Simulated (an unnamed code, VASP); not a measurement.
# InSb: VASP beside the unnamed code

```
CELL_PARAMETERS angstrom
4.69179 0.00000 0.00000
0.00000 6.63519 0.00000
0.00000 0.00000 21.03767
ATOMIC_POSITIONS crystal
In 0.00000 0.04904 0.36082
In 0.50000 0.47257 0.43620
In 0.00000 0.97257 0.56380
In 0.50000 0.54903 0.63918
Sb 0.50000 0.25415 0.31792
Sb 0.00000 0.72425 0.44918
Sb 0.50000 0.22424 0.55082
Sb 0.00000 0.75414 0.68208
```

Alike in both runs: functional PBE; k mesh 6 × 4 × 1; occupations gaussian, width 0.03 eV; no spin polarisation.

The unnamed code relaxed the structure, and its values are those at the end. VASP's run is a single point on that final structure, the one shown.

|  | VASP | unnamed code |
| --- | --- | --- |
| version | VASP 6.6.1 | unnamed code |
| potentials or method | VASP PAW PBE potentials, release 64 (In_d, Sb), cutoff 400 eV | scalar-relativistic, plane waves, PAW |
| valence electrons in the cell | 72 | 112 |

VASP gave:

```
gap on the k mesh at the Fermi level (eV) : 0.70
least direct gap on the mesh (eV)         : 0.70
rms of the force components (eV/Å)        : 0.005
```

Problem. Estimate the unnamed code's values.

Solution. gap on the k mesh at the Fermi level (eV): 0.71; least direct gap on the mesh (eV): 0.71; rms of the force components (eV/Å): 0.001.

The functional is the same, so the differences come from potentials, cutoffs and numerics. VASP's potentials hold 72 valence electrons a cell and the unnamed code's 112, so a difference there can come from the potentials and not from the codes. The unnamed code's warnings: xc potential rough in thin density.

Neither program's run includes spin-orbit coupling.

Time and hardware:

- unnamed code: 54 s of wall time on 4 threads of an Intel Xeon 6975P-C (Granite Rapids), started by `dft run input.yaml --threads 4 --pin off --max-ram 10240MiB --backend cpu --events-out ev --progress --plain --runs-dir out`.

Each run was timed once on a host shared with other jobs, which can slow it. The unnamed code's time covers its whole relaxation, of 8 steps. The unnamed code was a development build.
